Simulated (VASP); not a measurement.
Here is a VASP 6.6.1 calculation.

File INCAR:

```
SYSTEM = GaC18
PREC     = Accurate       ! precision mode
ENCUT    = 520            ! plane-wave cutoff, eV
EDIFF    = 1E-6           ! SCF threshold, eV
ISMEAR   = 0              ! smearing method
SIGMA    = 0.02           ! smearing width, eV
LREAL    = Auto         
LASPH    = .TRUE.         ! aspherical terms in the spheres
NELM     = 150            ! most SCF steps
ALGO     = Normal         ! electronic algorithm
ISIF     = 2              ! what is computed and relaxed
LWAVE    = .FALSE.        ! write WAVECAR
LCHARG   = .TRUE.         ! write CHGCAR
ISPIN    = 2              ! spin polarisation
MAGMOM   = 0 0 0 0 0 0 0 0 0 0 0 0 0 0 0 0 0 0 0 ! initial moments
LORBIT   = 11             ! projections on sites
GGA      = CA             ! functional
LELF     = .TRUE.         ! ELF
LVHAR    = .TRUE.       
NBANDS   = 62             ! bands
```

File KPOINTS:

```
regular mesh
0
G
  2 2 1
  0 0 0
```

POSCAR

```
GaC18
1.0
    7.3980000000      0.0000000000      0.0000000000
   -3.6990000000      6.4068560000      0.0000000000
    0.0000000000      0.0000000000     12.0000000000
C Ga
18 1
Direct
   -0.0058862320     -0.0036389143      0.0810407500
    0.2162060193      0.1076223658      0.0820490000
   -0.0066259920      0.3306450153      0.0816135833
    0.2150481060      0.4404736114      0.0825455833
   -0.0069000942      0.6621370919      0.0833093333
    0.2149024603      0.7736008114      0.0830566667
    0.3260652737     -0.0041560166      0.0828751667
    0.5477276589      0.1075004651      0.0829190833
    0.3261400996      0.3293264278      0.0825827500
    0.5479350283      0.4397248822      0.0836590000
    0.3253636382      0.6622411991      0.0836455000
    0.5471639983      0.7729305919      0.0841265833
    0.6584648501     -0.0037664340      0.0825622500
    0.8822363793      0.1084892496      0.0803056667
    0.6592826200      0.3292494790      0.0828663333
    0.8815151480      0.4404255379      0.0827080833
    0.6587392751      0.6614682771      0.0843035833
    0.8818818148      0.7727982336      0.0833149167
    0.8187622259      0.9463830621      0.2580155000
```

Potentials or basis: VASP PAW LDA potentials, release 64 (C, Ga_d).

The run is started by

```sh
$ cat potpaw_LDA.64/C/POTCAR potpaw_LDA.64/Ga_d/POTCAR > POTCAR
$ mpirun -np 1 vasp_std > vasp.out
```

(1) Estimate the net moment.

(2) Predict the largest force.

Results:

(1) 0.00 μB per cell.

(2) 0.226 eV/Å.

Caveat: the k points lie up to 0.49 Å⁻¹ apart; there is no dipole correction, which matters where the two faces differ; no moment was typed at the start, so none could form.

The LDA single point behind this (19 atoms in its input) took 8 min of wall time on one MPI rank of Intel Xeon 6975P-C (Granite Rapids). The host was shared with other jobs, which can slow a run.
